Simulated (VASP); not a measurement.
# MnAl2B3: single point with PBE

The system is MnAl2B3.

```xyz
12
Lattice="2.9198 0.0000 0.0000 -1.4599 2.5286 0.0000 0.0000 0.0000 15.2093" Properties=species:S:1:pos:R:3 pbc="T T T"
Mn    0.0000    0.0000    1.3515
Mn    0.0000    0.0000   13.8578
Al    0.0000    0.0000   10.7359
Al    0.0000    0.0000    4.4734
Al    1.4599    0.8429    8.6456
Al    0.0000    1.6857    6.5637
B     0.0000    1.6857    2.9365
B     1.4599    0.8429    2.9632
B     0.0000    1.6857    0.0022
B     1.4599    0.8429   15.2071
B     1.4599    0.8429   12.2728
B     0.0000    1.6857   12.2461
```

* Program: VASP 6.6.1
* Task: single point
* Functional: PBE
* Potentials or basis: VASP PAW PBE potentials, release 64 (Mn_pv, Al, B)
* Cutoff: 520 eV
* k mesh: 12 × 12 × 2
* Occupations: gaussian, width 0.1 eV
* Spin: collinear spin, antiferromagnetic start
* Starting moments: [2.28, -2.28, 0.0, 0.0, 0.0, 0.0, 0.0, 0.0, 0.0, 0.0, 0.0, 0.0] μB
* Dipole correction: no
* Further INCAR settings: ALGO = Normal; EDIFF = 1e-06; NBANDS = 44

```yaml
Pressure: 16.2 GPa
Largest_force: 0.031 eV/Å
Band_gap_on_the_k_mesh: zero (filled and empty bands overlap)
Net_moment: 0.00 μB per cell
Site_moments: Mn +1.91, -1.91; Al -0.00, +0.00 (each value once); B +0.01, +0.02, -0.00, +0.00, -0.01, -0.02 μB
Valence_electrons_inside_the_program's_atomic_spheres: Mn 12.03; Al 0.77, 0.81 (each value once); B 2.11, 2.12, 2.13 (each value once)
```

Forces on the atoms (eV/Å):
```
Mn   0.000  0.000  0.031
Mn   0.000  0.000 -0.031
Al   0.000  0.000  0.021
Al   0.000  0.000 -0.021
Al   0.000  0.000  0.000
Al   0.000  0.000  0.000
B    0.000  0.000  0.012
B    0.000  0.000  0.012
B    0.000  0.000  0.003
B    0.000  0.000 -0.003
B    0.000  0.000 -0.012
B    0.000  0.000 -0.012
```

Stress tensor (GPa, compression positive):
```
16.27  0.00  0.00
 0.00 16.27  0.00
 0.00  0.00 16.08
```

Levels at points of the mesh, in eV from the Fermi level:
Spin up:
```
           k point  band 26  band 27  band 28  band 29  band 30  band 31
(0.00, 0.00, 0.00)    -0.62    -0.11     0.02     0.02     0.38     2.18
(0.50, 0.00, 0.00)    -0.96    -0.75    -0.41    -0.37     0.09     1.04
(0.00, 0.00, 0.50)    -0.62    -0.27     0.02     0.02     0.48     2.18
(0.50, 0.00, 0.50)    -1.03    -0.96    -0.41    -0.37     0.11     1.04
```
Spin down:
```tsv
k point	band 24	band 25	band 26	band 27	band 28	band 29	band 30	band 31	band 32	band 33
(0.00, 0.00, 0.00)	-0.86	-0.62	-0.62	-0.11	0.02	0.02	0.38	2.18	2.18	3.68
(0.50, 0.00, 0.00)	-2.52	-1.99	-0.97	-0.75	-0.41	-0.37	0.09	1.05	1.24	1.83
(0.00, 0.00, 0.50)	-0.86	-0.62	-0.62	-0.27	0.02	0.02	0.48	2.18	2.18	3.84
(0.50, 0.00, 0.50)	-2.48	-1.74	-1.03	-0.97	-0.41	-0.37	0.11	1.05	1.23	1.83
```

Run time: 14 min on 1 thread of Intel(R) Xeon(R) Processor (Emerald Rapids), on a shared host, peak memory 0.48 GiB.

Caveat: the cell stands under pressure; the antiferromagnetic order is the one typed at the start, and another may lie lower.
